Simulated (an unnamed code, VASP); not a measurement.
**Two plane-wave programs on Rb3Mg**

```
Rb Mg
1.0
     4.12774    0.00000    0.00000
     0.00000    4.12774    0.00000
     0.00000    0.00000    8.36531
Rb Mg
3 1
Direct
  0.00000 0.00000 0.74742
  0.00000 0.00000 0.25258
  0.50000 0.50000 0.00000
  0.50000 0.50000 0.50000
```

Change from the starting cell: species swapped into the MnFe3 type (P4/mmm, No. 123).

Alike in both runs: task relaxation of cell and atoms; functional PBE; k mesh 4 × 4 × 2; occupations gaussian, width 0.1 eV; no spin polarisation.

|  | VASP | unnamed code |
| --- | --- | --- |
| version | VASP 6.6.1 | unnamed code |
| potentials or method | VASP PAW PBE potentials, release 64 (Rb_sv, Mg_sv) | scalar-relativistic, plane waves, PAW |
| plane-wave cutoff (eV) | 840 | 420 |
| valence electrons in the cell | 37 | 37 |

|  | VASP | unnamed code | unnamed code less VASP |
| --- | --- | --- | --- |
| gap on the k mesh at the Fermi level, each at its own relaxed structure (eV) | none | none | - |
| relaxed volume (Å³/atom) | 65.60 | 70.14 | +4.542 |
| relaxed length of the cell vector where the two differ most in proportion (Å) | 11.138 | 11.631 | +0.4922 |

A gap of «none» marks a metal or a gap that the smearing closes. One of these differences is far larger than is usual between the two programs; its cause wasn't traced.

The k mesh is coarse, so the values compare programs but aren't converged. Noted on VASP's run: the volume moved by over 15 %.

Run times:

|  | VASP | unnamed code |
| --- | --- | --- |
| wall time | not given | 72 s |
| run on | 1 core | 1 thread |
| processor | Intel Xeon Platinum 8375C (Ice Lake) | Arm Neoverse N1 |
| launch command | `mpirun -np 1 vasp_std > vasp.out` | `dft run input.yaml --threads 1 --pin off --max-ram 2560MiB --backend cpu --events-out ev --progress --plain --runs-dir out` |

Each run was timed once on a host shared with other jobs, which can slow it. The unnamed code's time covers its whole relaxation, of 12 steps. The unnamed code was a development build. These times show the scale of the cost.
